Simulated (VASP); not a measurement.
Wanted: the native input for a VASP 6.6.1 run.

```yaml
Task: single point
Functional: PBEsol
Potentials_or_basis: VASP PAW PBE potentials, release 64 (La, H)
Cutoff: 500 eV
k_mesh: 10 × 10 × 10
Occupations: gaussian, width 0.05 eV
Spin: no spin polarisation
Dipole_correction: no
Further_INCAR_settings: ALGO = Normal; EDIFF = 1e-06; NBANDS = 15
```

The structure of LaH3 lies in POSCAR:

```
LaH3
1.0
    0.0000000000      2.8462618674      2.8462618674
    2.8462618674      0.0000000000      2.8462618674
    2.8462618674      2.8462618674      0.0000000000
La H
1 3
Direct
    0.0000000000      0.0000000000      0.0000000000
    0.5000000000      0.5000000000      0.5000000000
    0.2500000000      0.2500000000      0.2500000000
    0.7500000000      0.7500000000      0.7500000000
```

These files were run (other wordings do the same):

INCAR

```
ALGO = Normal
EDIFF = 1E-6
ENCUT = 500
GGA = PS
GGA_COMPAT = F
ISIF = 2
ISMEAR = 0
LASPH = T
LCHARG = F
LMAXMIX = 6
LREAL = F
LWAVE = F
NBANDS = 15
NELM = 200
PREC = Accurate
SIGMA = 0.05
```

KPOINTS

```
k-points
0
Gamma
  10 10 10
```

Potentials or basis: VASP PAW PBE potentials, release 64 (La, H).

Command:

```sh
$ cat potpaw_PBE.64/La/POTCAR potpaw_PBE.64/H/POTCAR > POTCAR
$ mpirun -np 1 vasp_std > vasp.out
```

It gave:

```json
{
  "Pressure": "-7.4 GPa",
  "Band gap on the k mesh": "zero (bands 7 and 8 overlap by 0.13 eV)"
}
```

Caveat: the cell stands under tension; the PAW data sets were made with another functional, which shifts forces and pressure a little; spin-orbit coupling is left out, which moves the levels of the heavy elements.

Wall time 34 s on 1 thread of Intel Xeon 8481C, with other jobs on the host, peak memory 0.2 GiB.
